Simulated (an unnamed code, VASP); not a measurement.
## KTaO3 in VASP and in the unnamed code

```
K Ta O
1.0
     3.99013    0.00000    0.00000
     0.00000    3.99013    0.00000
     0.00000    0.00000    3.99013
K Ta O
1 1 3
Direct
  0.00000 0.00000 0.00000
  0.50000 0.50000 0.50000
  0.50000 0.50000 0.00000
  0.50000 0.00000 0.50000
  0.00000 0.50000 0.50000
```

Alike in both runs: task single point; functional PBE0; k mesh 4 × 4 × 4; no spin polarisation.

```csv
,VASP,unnamed code
version,VASP 6.6.1,unnamed code
potentials or method,"VASP PAW PBE potentials, release 64 (K_sv, Ta_pv, O)","plane waves, PAW"
plane-wave cutoff (eV),520,420
occupations,"gaussian, width 0.01 eV",fixed
valence electrons in the cell,38,40
```

```csv
,VASP,unnamed code,unnamed code less VASP
gap on the k mesh at the Fermi level (eV),4.25,4.32,+0.068
pressure (GPa),-0.5,-0.6,-0.19
```

VASP's potentials hold 38 valence electrons a cell and the unnamed code's 40, so a difference there can come from the potentials and not from the codes. The unnamed code's warnings: stress exchange threshold loose, stress scf threshold loose.

Spin-orbit coupling is off throughout.

Cost of the runs:

- unnamed code: 19 s of wall time on 4 threads of an Arm Neoverse V1, started by `dft run input.yaml --threads 4 --pin off --max-ram 7372MiB --backend cpu --events-out ev --progress --plain --runs-dir out`.

Each time is that of a single run on a host shared with other jobs, which can slow it. A run may also have computed things that aren't shown. The unnamed code was a development build.
